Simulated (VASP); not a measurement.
## CsRe3: single point with PBE+D3(BJ)

Crystal: CsRe3.

```
Cs Re
1.0
     0.00000    3.27110    3.27110
     3.27110    0.00000    3.27110
     3.27110    3.27110    0.00000
Cs Re
1 3
Direct
  0.00000 0.00000 0.00000
  0.50000 0.50000 0.50000
  0.25000 0.25000 0.25000
  0.75000 0.75000 0.75000
```

```json
{
 "Program": "VASP 6.6.1",
 "Task": "single point",
 "Functional": "PBE",
 "Dispersion": "D3(BJ)",
 "Potentials or basis": "VASP PAW PBE potentials, release 64 (Cs_sv, Re)",
 "Cutoff": "600 eV",
 "k mesh": "6 × 6 × 6",
 "Occupations": "gaussian, width 0.1 eV",
 "Spin": "no spin polarisation"
}
```

```
Pressure                   : -0.2 GPa
Band gap on the k mesh     : zero (bands 15 and 16 overlap by 1.47 eV)
Dispersion energy per atom : -0.558 eV
```

Levels at points of the mesh, in eV from the Fermi level:
| k point | band 12 | band 13 | band 14 | band 15 | band 16 | band 17 | band 18 | band 19 |
| --- | --- | --- | --- | --- | --- | --- | --- | --- |
| (0.00, 0.00, 0.00) | -0.55 | -0.55 | -0.49 | -0.49 | -0.49 | 1.07 | 1.07 | 1.38 |
| (0.50, 0.00, 0.00) | -2.07 | -2.07 | -1.15 | -1.15 | -0.92 | 0.85 | 0.85 | 2.46 |
| (0.50, 0.50, 0.00) | -1.33 | -1.33 | -0.90 | -0.07 | 0.55 | 0.83 | 0.83 | 1.27 |

Run time: 55 s on 1 thread of Intel Xeon 8481C, on a shared host, peak memory 0.26 GiB.

Caveat: spin-orbit coupling is left out, which moves the levels of the heavy elements.
